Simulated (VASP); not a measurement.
Set up this calculation in VASP 6.6.1, as the native input.

```
Task                   : single point
Functional             : LDA
Potentials or basis    : VASP PAW LDA potentials, release 64 (Zn, H)
Cutoff                 : 520 eV
k mesh                 : 4 × 3 × 3
Occupations            : gaussian, width 0.05 eV
Spin                   : no spin polarisation
Dipole correction      : no
Further INCAR settings : ALGO = Normal; EDIFF = 1e-07; NBANDS = 84
```

The structure of Zn12H (a cell with a defect) lies in POSCAR:

```
Zn12H
1.0
    5.3200000000      0.0000000000      0.0000000000
   -3.9900000000      6.9108830000      0.0000000000
    0.0000000000      0.0000000000      4.9369600000
Zn H
12 1
Direct
   -0.0172085232      0.0162107254      0.0257848726
    0.1580578344      0.2241017214      0.5296516781
   -0.0110649344      0.3487990082      0.0054229662
    0.1657567338      0.5629693079      0.5360733478
   -0.0231002234      0.6737125535     -0.0114068013
    0.1281241308      0.8746845268      0.4494630226
    0.4849712525      0.0130785649      0.0157834375
    0.6824248056      0.2516277638      0.4635888798
    0.4822328122      0.3474304665      0.0080677370
    0.6476054810      0.5520836877      0.5125619443
    0.4820347314      0.6784142568      0.0421369912
    0.6745801305      0.8834129071      0.5576611496
    0.4792186688      0.0151005101      0.6192347747
```

These files were run (other wordings do the same):

INCAR

```
ALGO     = Normal         # electronic algorithm
EDIFF    = 1E-7           # SCF threshold, eV
ENCUT    = 520            # plane-wave cutoff, eV
GGA      = CA             # functional
ISIF     = 2              # what is computed and relaxed
ISMEAR   = 0              # smearing method
LASPH    = True           # aspherical terms in the spheres
LCHARG   = False          # write CHGCAR
LREAL    = False          # projectors in reciprocal space
LWAVE    = False          # write WAVECAR
NBANDS   = 84             # bands
NELM     = 80             # most SCF steps
PREC     = Accurate       # precision mode
SIGMA    = 0.05           # smearing width, eV
```

KPOINTS

```
k-points
0
Gamma
  4 3 3
```

Potentials or basis: VASP PAW LDA potentials, release 64 (Zn, H).

Command:

```console
$ cat potpaw_LDA.64/Zn/POTCAR potpaw_LDA.64/H/POTCAR > POTCAR
$ mpirun -np 1 vasp_std > vasp.out
```

Results of the run:

- Pressure: -5.3 GPa
- Largest force: 0.026 eV/Å

Caveat: the k points lie up to 0.42 Å⁻¹ apart.

It took 10 min on 1 thread of Oxide Virtual Turin-like Processor, with other jobs on the host, peak memory 0.31 GiB.
